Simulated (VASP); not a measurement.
# VSi31 (a cell with a defect) in VASP: further runs

VSi31 (a cell with a defect) is run at these levels: PBEsol; tasks: single point.

Everything below comes from runs of VASP 6.6.1. Logs are shortened: lines on timing, memory, paths and dates and some standing lists are left out, and cuts for length are marked.

### Step 1. The cell of the first run

The cell holds a defect, 32 atoms: a = 9.412 Å, b = 9.412 Å, c = 9.412 Å, α = 109.47°, β = 109.47°, γ = 109.47°.

### Step 2. Single point, PBEsol, collinear spin, ferromagnetic start

The input, INCAR:

```
PREC = Accurate
ENCUT = 520
EDIFF = 1E-6
ISMEAR = 0
SIGMA = 0.02
LREAL = Auto
LASPH = True
NELM = 150
ALGO = Normal
ISIF = 2
LWAVE = False
LCHARG = True
ISPIN = 2
MAGMOM = 2 0 0 0 0 0 0 0 0 0 0 0 0 0 0 0 0 0 0 0 0 0 0 0 0 0 0 0 0 0 0 0
LORBIT = 11
LMAXMIX = 4
GGA = PS
LVHAR = True
NBANDS = 94
KPAR = 4
```

The input, KPOINTS:

```
regular mesh
0
Gamma
  3 3 3
```

The input, POSCAR:

```
VSi31
1.0
    5.4338341026      5.4338341026     -5.4338341026
   -5.4338341026     -5.4338341026     -5.4338341026
   -5.4338341026      5.4338341026      5.4338341026
V Si
1 31
Direct
    0.2499057687      0.5004557093      0.0006532547
    0.5001164815      0.2486732486      0.0003967013
    0.7496869273      0.0004136056      0.0005393200
    0.7499252289      0.5001929098      0.5002166566
   -0.0017284694      0.5000496625      0.2510033641
    0.2496211312      0.2481844596      0.2510206260
    0.5011344828      0.0023264389      0.2517228642
    0.7516159733      0.7512541912      0.2514131763
   -0.0018767856      0.7506316394      0.0004333280
    0.5006282656      0.5000227536      0.7484188215
    0.7474103422      0.2492319485      0.7494041496
   -0.0006106682      0.2497166851      0.4986693804
    0.2496175948      0.0000125954      0.5004971661
    0.5011482634      0.7515744908      0.5020992694
   -0.0011616538     -0.0024659890      0.7493909416
    0.2497557302      0.7507107738      0.7488055194
    0.2496335282      0.7562233882      0.0003025412
    0.5053098108      0.4999176096     -0.0002771636
    0.7500166456      0.2497545567      0.0002338440
    0.7490920412      0.7487740371      0.4994465745
    0.0008363265      0.7506764389      0.2511178956
    0.2494667306      0.4995527353      0.2561137186
    0.5004606017      0.2513819515      0.2511340453
    0.7493655865     -0.0003375130      0.2495969552
   -0.0011653386      0.0003653327      0.0001219639
    0.5004028579      0.7507148814      0.7512703696
    0.7504183644      0.4999755077      0.7494037588
   -0.0007607856      0.5001153795      0.5008290040
    0.2497316493      0.2492831145      0.5008900980
    0.4983149887     -0.0004087483      0.4995778124
   -0.0060176934      0.2441533914      0.7449406083
    0.2497123925      0.0005440023      0.7498195418
```

Potentials or basis: VASP PAW PBE potentials, release 64 (V_sv, Si).

Launch:

```
$ cat potpaw_PBE.64/V_sv/POTCAR potpaw_PBE.64/Si/POTCAR > POTCAR
$ mpirun -np 4 vasp_std > vasp.out
```

OUTCAR:

```text
PREC = Accurate
   ENCUT = 520
   EDIFF = 1E-6
   ISMEAR = 0
   LREAL = Auto
   LASPH = True
   NELM = 150
   ISIF = 2
   ISPIN = 2
   LORBIT = 11
   GGA = PS

 ion  position               nearest neighbor table
   1  0.250  0.500  0.001-  18 2.41  22 2.41  17 2.41  31 2.41
   2  0.500  0.249  0.000-  19 2.35  32 2.35  23 2.35  18 2.35
   3  0.750  0.000  0.001-  25 2.35  19 2.35  24 2.35  26 2.35
   4  0.750  0.500  0.500-  27 2.34  20 2.34  23 2.34  28 2.34
   5  0.998  0.500  0.251-  28 2.35  22 2.35  21 2.35  19 2.35
   6  0.250  0.248  0.251-  29 2.35  23 2.35  22 2.35  25 2.35
[... 24 lines left out ...]
  31  0.994  0.244  0.745-  15 2.35  11 2.35  12 2.35   1 2.41
  32  0.250  0.001  0.750-  13 2.34  16 2.35   2 2.35  15 2.35

  LATTYP: Found a body centered cubic cell.
 ALAT       =    10.8676682052

  Lattice vectors:

 A1 = (   5.4338341026,   5.4338341026,  -5.4338341026)
 A2 = (  -5.4338341026,  -5.4338341026,  -5.4338341026)
 A3 = (  -5.4338341026,   5.4338341026,   5.4338341026)

Analysis of symmetry for initial positions (statically):
=====================================================================
 Subroutine PRICEL returns:
 Original cell was already a primitive cell.

 Routine SETGRP: Setting up the symmetry group for a
 body centered cubic supercell.

 Subroutine GETGRP returns: Found  1 space group operations
 (whereof  1 operations were pure point group operations)
 out of a pool of 48 trial point group operations.

The static configuration has the point symmetry C_1 .

Analysis of symmetry for dynamics (positions and initial velocities):
=====================================================================
 Subroutine PRICEL returns:
 Original cell was already a primitive cell.

 Routine SETGRP: Setting up the symmetry group for a
 body centered cubic supercell.

 Subroutine GETGRP returns: Found  1 space group operations
 (whereof  1 operations were pure point group operations)
 out of a pool of 48 trial point group operations.

The dynamic configuration has the point symmetry C_1 .

Analysis of structural, dynamic, and magnetic symmetry:
=====================================================================
 Subroutine PRICEL returns:
 Original cell was already a primitive cell.

 Routine SETGRP: Setting up the symmetry group for a
 body centered cubic supercell.

 Subroutine GETGRP returns: Found  1 space group operations
 (whereof  1 operations were pure point group operations)
 out of a pool of 48 trial point group operations.

The overall configuration has the point symmetry C_1 .

 Subroutine INISYM returns: Found  1 space group operations
 (whereof  1 operations are pure point group operations),
 and found     1 'primitive' translations

----------------------------------------------------------------------------------------

                                     Primitive cell

  volume of cell :     641.7696

  direct lattice vectors                    reciprocal lattice vectors
     5.433834103  5.433834103 -5.433834103     0.000000000  0.092016059 -0.092016059
    -5.433834103 -5.433834103 -5.433834103    -0.092016059  0.000000000 -0.092016059
    -5.433834103  5.433834103  5.433834103    -0.092016059  0.092016059  0.000000000

  length of vectors
     9.411676746  9.411676746  9.411676746     0.130130359  0.130130359  0.130130359

  position of ions in fractional coordinates (direct lattice)
     0.249905769  0.500455709  0.000653255
     0.500116482  0.248673249  0.000396701
     0.749686927  0.000413606  0.000539320
     0.749925229  0.500192910  0.500216657
     0.998271531  0.500049662  0.251003364
     0.249621131  0.248184460  0.251020626
[... 24 lines left out ...]
     0.993982307  0.244153391  0.744940608
     0.249712393  0.000544002  0.749819542

  ion indices of the primitive-cell ions
   primitive index   ion index
                 1           1
                 2           2
                 3           3
                 4           4
                 5           5
                 6           6
[... 24 lines left out ...]
                31          31
                32          32

----------------------------------------------------------------------------------------

 KPOINTS: regular mesh

[... 25 lines left out ...]
  0.333333  0.000000  0.000000      2.000000
  0.000000  0.333333  0.000000      2.000000
  0.000000  0.000000  0.333333      2.000000
  0.333333  0.000000 -0.333333      2.000000
  0.333333 -0.333333  0.000000      2.000000
  0.000000  0.333333 -0.333333      2.000000
  0.333333  0.333333  0.000000      2.000000
  0.000000  0.333333  0.333333      2.000000
  0.333333  0.000000  0.333333      2.000000
 -0.333333 -0.333333 -0.333333      2.000000
 -0.333333  0.333333  0.333333      2.000000
  0.333333 -0.333333  0.333333      2.000000
  0.333333  0.333333 -0.333333      2.000000
   k-points           NKPTS =     14   k-points in BZ     NKDIM =     14   number of bands    NBANDS=     94
   number of dos      NEDOS =    301   number of ions     NIONS =     32
   total plane-waves  NPLWV = 343000
   dimension x,y,z NGX =    70 NGY =   70 NGZ =   70
   dimension x,y,z NGXF=   140 NGYF=  140 NGZF=  140
   ions per type =               1  31
   NGX,Y,Z   is equivalent  to a cutoff of  12.36, 12.36, 12.36 a.u.
   NGXF,Y,Z  is equivalent  to a cutoff of  24.73, 24.73, 24.73 a.u.
 SYSTEM =  unknown system
   PREC   = accura    normal or accurate (medium, high low for compatibility)
   ISTART =      0    job   : 0-new  1-cont  2-samecut
   ICHARG =      2    charge: 1-file 2-atom 10-const
   ISPIN  =      2    spin polarized calculation?
   LNONCOLLINEAR =      F non collinear calculations
   LSORBIT =      F    spin-orbit coupling
   LASPH  =      T    aspherical Exc in radial PAW
   ENCUT  =  520.0 eV  38.22 Ry    6.18 a.u.  17.50 17.50 17.50*2*pi/ulx,y,z
   NELM   =    150;   NELMIN=  2; NELMDL= -5     # of ELM steps
   EDIFF  = 0.1E-05   stopping-criterion for ELM
   LREAL  =      T    real-space projection
   EDIFFG = 0.1E-04   stopping-criterion for IOM
   NSW    =      0    number of steps for IOM
   IBRION =     -1    ionic relax: 0-MD 1-quasi-New 2-CG
   NFREE  =      0    steps in history (QN), initial steepest desc. (CG)
   ISIF   =      2    stress and relaxation
   ISYM   =      2    0-nonsym 1-usesym 2-fastsym
   POTIM  = 0.5000    time-step for ionic-motion
   TEBEG  =    0.0;   TEEND  =   0.0 temperature during run
   PSTRESS=    0.0 pullay stress
   NELECT =     137.0000    total number of electrons
   NUPDOWN=      -1.0000    fix difference up-down
   EMIN   =  10.00;   EMAX   =-10.00  energy-range for DOS
   EFERMI =   0.00;   METHOD = LEGACY
   ISMEAR =     0;   SIGMA  =   0.02  broadening in eV -4-tet -1-fermi 0-gaus
   EFERMI_NEDOS =   21; number of points for ismear=-14 and -15
   IALGO  =     38    algorithm
   IMIX   =      4    mixing-type and parameters
     AMIX     =   0.40;   BMIX     =  1.00
     AMIX_MAG =   1.60;   BMIX_MAG =  1.00
  volume/ion in A,a.u.               =      20.06       135.34
  Fermi-wavevector in a.u.,A,eV,Ry     =   0.978412  1.848931 13.024734  0.957291
  Thomas-Fermi vector in A             =   2.109186
   LORBIT       =     11    0 simple, 1 ext, 2 COOP (PROOUT), +10 PAW based schemes
   GGA     = PS    functional components
   LHFCALC =     F    Hartree Fock is set to
   AEXX    =    0.0000 exact exchange contribution
   IVDW    =     0    specifies the selected vdW correction
   LEPSILON=     F    determine dielectric tensor
   LRPA    =     F    only Hartree local field effects (RPA)
 spin polarized calculation
 Gauss-broadening in eV      SIGMA  =   0.02
  energy-cutoff  :      520.00
  volume of cell :      641.77
 maximum number of plane-waves:     17357
 NGX is ok and might be reduce to    70

 number of electron     137.0000006 magnetization       1.0002137

 Free energy of the ion-electron system (eV)
  ---------------------------------------------------
  ext. energy  EPLUGINS =         0.00000000
  ---------------------------------------------------
  free energy    TOTEN  =      -184.74384635 eV

  energy without entropy =     -184.73855485  energy(sigma->0) =     -184.74120060

 E-fermi :   5.5506     XC(G=0):  -9.5862

 val. band max:        5.5497386396   @ k =  -0.3333  -0.3333  -0.3333
 cond. band min:       5.6327036154   @ k =   0.0000   0.0000   0.3333
 fundamental gap:      0.0829649758
 Fermi energy:         5.5505742959

 spin component 1

 k-point     1 :       0.0000    0.0000    0.0000
  band No.  band energies     occupation
      1     -58.3908      1.00000
      2     -32.3874      1.00000
      3     -32.3784      1.00000
      4     -32.3755      1.00000
      5      -6.1733      1.00000
      6      -4.2287      1.00000
[... 1151 lines left out ...]
     79       7.6178      0.00000
     80       7.7340      0.00000
 Fermi energy:         5.5505742959

 spin component 2

 k-point     1 :       0.0000    0.0000    0.0000
  band No.  band energies     occupation
      1     -57.3533      1.00000
      2     -31.3750      1.00000
      3     -31.3412      1.00000
      4     -31.3323      1.00000
      5      -6.1781      1.00000
      6      -4.2366      1.00000
[... 1151 lines left out ...]
     79       7.6206      0.00000
     80       7.7828      0.00000
 [bands above 80 left out]

------------------------ aborting loop because EDIFF is reached ----------------------------------------

  FORCE on cell =-STRESS in cart. coord.  units (eV):
  Direction    XX          YY          ZZ          XY          YZ          ZX
  --------------------------------------------------------------------------------------
  -------------------------------------------------------------------------------------
  Total        2.5367733      2.4938218      2.6840330      0.0550676      0.0253085     -0.0144960
  in kB        6.3330530      6.2258247      6.7006867      0.1374762      0.0631828     -0.0361893
  external PRESSURE =       6.4198548 kB  Pullay stress =       0.0000000 kB

 VOLUME and BASIS-vectors are now :
 -----------------------------------------------------------------------------
  energy-cutoff  :      520.00
  volume of cell :      641.77
      direct lattice vectors                 reciprocal lattice vectors
     5.433834103  5.433834103 -5.433834103     0.000000000  0.092016059 -0.092016059
    -5.433834103 -5.433834103 -5.433834103    -0.092016059  0.000000000 -0.092016059
    -5.433834103  5.433834103  5.433834103    -0.092016059  0.092016059  0.000000000

 POSITION                                       TOTAL-FORCE (eV/Angst)
 -----------------------------------------------------------------------------------
     -1.36500     -1.35790     -4.07379        -0.003591     -0.006888      0.001540
      1.36415      1.36846     -4.06664         0.004144      0.000518     -0.008630
      4.06850      4.07436     -4.07299         0.007110     -0.000943      0.007873
     -1.36109      4.07510     -4.07484         0.000202      0.000283      0.003113
      1.34334      4.07117     -6.77772         0.002091     -0.000247      0.001699
     -1.35620      1.37181     -1.34099        -0.000892     -0.012922     -0.002521
[... 24 lines left out ...]
      0.02656      8.12233     -2.67994         0.008470     -0.010806     -0.004592
     -2.72046      5.42833      2.71454         0.001838      0.004487      0.006777
 -----------------------------------------------------------------------------------
    total drift:                                0.005156      0.005657     -0.012128

  FREE ENERGIE OF THE ION-ELECTRON SYSTEM (eV)
  ---------------------------------------------------
  free  energy   TOTEN  =      -184.7438463497 eV

  energy  without entropy=     -184.7385548527  energy(sigma->0) =     -184.74120060

 total charge

# of ion       s       p       d       tot
------------------------------------------
    1        2.322   6.142   3.091  11.555
    2        0.755   0.931   0.000   1.686
    3        0.754   0.939   0.000   1.693
    4        0.754   0.941   0.000   1.695
    5        0.755   0.931   0.000   1.686
    6        0.755   0.931   0.000   1.686
[... 24 lines left out ...]
   31        0.771   0.952   0.000   1.723
   32        0.755   0.936   0.000   1.691
--------------------------------------------------
tot         25.786  35.169   3.091  64.046

 magnetization (x)

# of ion       s       p       d       tot
------------------------------------------
    1        0.016  -0.002   1.054   1.067
    2        0.001  -0.002   0.000  -0.001
    3       -0.000  -0.005   0.000  -0.005
    4       -0.000  -0.005   0.000  -0.005
    5        0.001  -0.002   0.000  -0.000
    6        0.001  -0.002   0.000  -0.000
[... 24 lines left out ...]
   31       -0.006  -0.020   0.000  -0.026
   32       -0.000  -0.003   0.000  -0.003
--------------------------------------------------
tot          0.007  -0.149   1.054   0.911
```

It took 24 min on 4 MPI ranks of Intel Xeon Platinum 8488C (Sapphire Rapids), shared host; peak memory 1.6 GiB.

What came out:

```yaml
Free_energy: -184.7438 eV
Pressure: 0.6 GPa
Largest_force: 0.020 eV/Å
Band_gap_on_the_k_mesh: zero (filled and empty bands overlap)
Net_moment: 1.00 μB per cell
Site_moments: V +1.07; Si -0.00, -0.01, -0.03 (each value once) μB
Valence_electrons_inside_the_program's_atomic_spheres: V 11.55; Si 1.69, 1.70, 1.72 (each value once)
```

Forces in eV/Å, atoms in the order of the input:
```
V   -0.004 -0.007  0.002
Si   0.004  0.001 -0.009
Si   0.007 -0.001  0.008
Si   0.000  0.000  0.003
Si   0.002  0.000  0.002
Si  -0.001 -0.013 -0.003
Si   0.005  0.003 -0.001
Si  -0.001 -0.002  0.000
Si   0.002 -0.007 -0.006
Si  -0.012  0.003  0.007
Si   0.002  0.004 -0.002
Si   0.000  0.003  0.020
Si   0.004 -0.004 -0.002
Si  -0.002 -0.001  0.017
Si  -0.010 -0.002 -0.003
Si  -0.001  0.006 -0.002
Si   0.001 -0.001 -0.006
Si   0.003  0.005 -0.012
Si   0.003  0.005  0.010
Si  -0.009 -0.002 -0.002
Si   0.005 -0.006  0.001
Si  -0.010  0.013 -0.005
Si   0.008 -0.003  0.006
Si  -0.001 -0.007 -0.014
Si   0.001  0.009  0.001
Si  -0.001 -0.001 -0.008
Si  -0.013  0.007  0.007
Si   0.006 -0.002 -0.002
Si  -0.005 -0.008 -0.007
Si   0.007  0.014 -0.001
Si   0.008 -0.011 -0.005
Si   0.002  0.004  0.007
```

Levels at points of the mesh, in eV from the Fermi level:
Spin up:
```csv
k point,band 65,band 66,band 67,band 68,band 69,band 70,band 71,band 72,band 73,band 74
"(0.00, 0.00, 0.00)",-0.93,-0.16,-0.15,-0.15,-0.14,-0.14,0.92,0.92,0.92,1.06
```
Spin down:
| k point | band 64 | band 65 | band 66 | band 67 | band 68 | band 69 | band 70 | band 71 | band 72 | band 73 |
| --- | --- | --- | --- | --- | --- | --- | --- | --- | --- | --- |
| (0.00, 0.00, 0.00) | -0.74 | -0.73 | -0.06 | -0.05 | -0.05 | 0.40 | 0.41 | 0.93 | 0.93 | 0.93 |

Caveat: the PAW data sets were made with another functional, which shifts forces and pressure a little.

### Step 3. Single point, PBEsol, collinear spin, ferromagnetic start

The input, INCAR:

```
ALGO = Normal ; EDIFF = 1E-6
ENCUT = 520 ; GGA = PS
ISIF = 2 ; ISMEAR = 0
ISPIN = 2 ; KPAR = 4
LASPH = True ; LCHARG = True
LMAXMIX = 4 ; LORBIT = 11
LREAL = Auto ; LVHAR = True
LWAVE = False ; MAGMOM = 3 0 0 0 0 0 0 0 0 0 0 0 0 0 0 0 0 0 0 0 0 0 0 0 0 0 0 0 0 0 0 0
NBANDS = 94 ; NELM = 150
PREC = Accurate ; SIGMA = 0.02
```

The input, KPOINTS:

```
k-points
0
Gamma
  3 3 3
```

POSCAR is that of step 2.

Potentials or basis: VASP PAW PBE potentials, release 64 (V_sv, Si).

Launch:

```
$ cat potpaw_PBE.64/V_sv/POTCAR potpaw_PBE.64/Si/POTCAR > POTCAR
$ mpirun -np 4 vasp_std > vasp.out
```

It took 24 min on 4 MPI ranks of Intel Xeon Platinum 8488C (Sapphire Rapids), shared host; peak memory 1.6 GiB.

Results (log left out):

```yaml
Free_energy: -184.7438 eV
Pressure: 0.6 GPa
Largest_force: 0.020 eV/Å
Band_gap_on_the_k_mesh: zero (filled and empty bands overlap)
Net_moment: 1.00 μB per cell
Site_moments: V +1.07; Si -0.00, -0.01, -0.03 (each value once) μB
Valence_electrons_inside_the_program's_atomic_spheres: V 11.55; Si 1.69, 1.70, 1.72 (each value once)
```

Forces on the atoms (eV/Å):
```
V   -0.004 -0.007  0.002
Si   0.004  0.001 -0.009
Si   0.007 -0.001  0.008
Si   0.000  0.000  0.003
Si   0.002  0.000  0.002
Si  -0.001 -0.013 -0.003
Si   0.005  0.003 -0.001
Si  -0.001 -0.002  0.000
Si   0.002 -0.007 -0.006
Si  -0.012  0.003  0.007
Si   0.002  0.004 -0.002
Si   0.000  0.003  0.020
Si   0.004 -0.004 -0.002
Si  -0.002 -0.001  0.017
Si  -0.010 -0.002 -0.003
Si  -0.001  0.006 -0.002
Si   0.001 -0.001 -0.006
Si   0.003  0.005 -0.012
Si   0.003  0.005  0.010
Si  -0.009 -0.002 -0.002
Si   0.005 -0.006  0.001
Si  -0.010  0.013 -0.005
Si   0.008 -0.003  0.006
Si  -0.001 -0.007 -0.014
Si   0.001  0.009  0.001
Si  -0.001 -0.001 -0.008
Si  -0.013  0.007  0.007
Si   0.006 -0.002 -0.002
Si  -0.005 -0.008 -0.007
Si   0.007  0.014 -0.001
Si   0.009 -0.011 -0.004
Si   0.002  0.004  0.007
```

Levels at points of the mesh, in eV from the Fermi level:
Spin up:
| k point | band 66 | band 67 | band 68 | band 69 | band 70 | band 71 | band 72 | band 73 |
| --- | --- | --- | --- | --- | --- | --- | --- | --- |
| (0.00, 0.00, 0.00) | -0.16 | -0.15 | -0.15 | -0.14 | -0.14 | 0.92 | 0.92 | 0.92 |
Spin down:
| k point | band 64 | band 65 | band 66 | band 67 | band 68 | band 69 | band 70 | band 71 | band 72 | band 73 |
| --- | --- | --- | --- | --- | --- | --- | --- | --- | --- | --- |
| (0.00, 0.00, 0.00) | -0.74 | -0.73 | -0.06 | -0.05 | -0.05 | 0.40 | 0.41 | 0.93 | 0.93 | 0.93 |

Caveat: the PAW data sets were made with another functional, which shifts forces and pressure a little.

(Part 1 of 2 ends here.)

The gap in the log of VASP goes by the Fermi energy; the results here count the filled bands.